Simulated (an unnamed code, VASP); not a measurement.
## Ga in VASP and in the unnamed code

Contents of INCAR:

```
PREC = Accurate
ENCUT = 520
EDIFF = 1E-7
ISMEAR = -1
SIGMA = 0.1
LREAL = F
LASPH = T
NELM = 80
ALGO = Normal
ISIF = 2
LWAVE = F
LCHARG = F
NBANDS = 34
```

Contents of KPOINTS:

```
regular mesh
0
Gamma
  11 11 10
```

The input POSCAR:

```
Ga
1.0
    2.1253692216     -3.5858159705      0.0000000000
    2.1253692216      3.5858159705      0.0000000000
    0.0000000000      0.0000000000      4.2403709388
Ga
4
Direct
    0.8443628362      0.1556371638      0.0859373136
    0.6556371638      0.3443628362      0.5859373136
    0.1556371638      0.8443628362      0.9140626864
    0.3443628362      0.6556371638      0.4140626864
```

Input for the unnamed code:

```yaml
crystal:
  lattice:
    - [2.1253692216, -3.5858159705, 0.0]
    - [2.1253692216, 3.5858159705, 0.0]
    - [0.0, 0.0, 4.2403709388]
  atoms:
    - { symbol: Ga, position: [0.8443628362, 0.1556371638, 0.0859373136] }
    - { symbol: Ga, position: [0.6556371638, 0.3443628362, 0.5859373136] }
    - { symbol: Ga, position: [0.1556371638, 0.8443628362, 0.9140626864] }
    - { symbol: Ga, position: [0.3443628362, 0.6556371638, 0.4140626864] }
hamiltonian:
  xc: lda
  pseudopotentials:
    kind: paw
    paw:
      Ga: "pseudopotentials/Ga.paw"
basis:
  ecutwfc: 420
  fft_grid_basis: typed
kpoints:
  mp_grid: { grid: [11, 11, 10], shift: [0, 0, 0] }
magnetization:
  spin_polarized: false
scf:
  occupations: { method: fermi_dirac, width: 0.1 }
output:
  stress: true
```

Alike in both runs: task single point; functional LDA; k mesh 11 × 11 × 10; occupations fermi-dirac, width 0.1 eV; no spin polarisation.

|  | VASP | unnamed code |
| --- | --- | --- |
| version | VASP 6.6.1 | unnamed code |
| potentials or method | VASP PAW LDA potentials, release 64 (Ga_d) | plane waves (420 eV) with PAW, scalar-relativistic |
| plane-wave cutoff (eV) | 520 | 420 |
| valence electrons in the cell | 52 | 52 |

VASP gave:

| Property | Result |
| --- | --- |
| pressure (GPa) | 12.3 |
| traceless stress, the component that is largest in VASP (GPa) | -0.85 |

Question: Estimate the unnamed code's values.

Answer: Pressure (GPa): 11.9; traceless stress, the component that is largest in VASP (GPa): -0.81.

The unnamed code warns that its potentials were made for another functional, while VASP's fit it. LDA's correlation is that of Perdew and Zunger in VASP and of Perdew and Wang (1992) in the unnamed code.
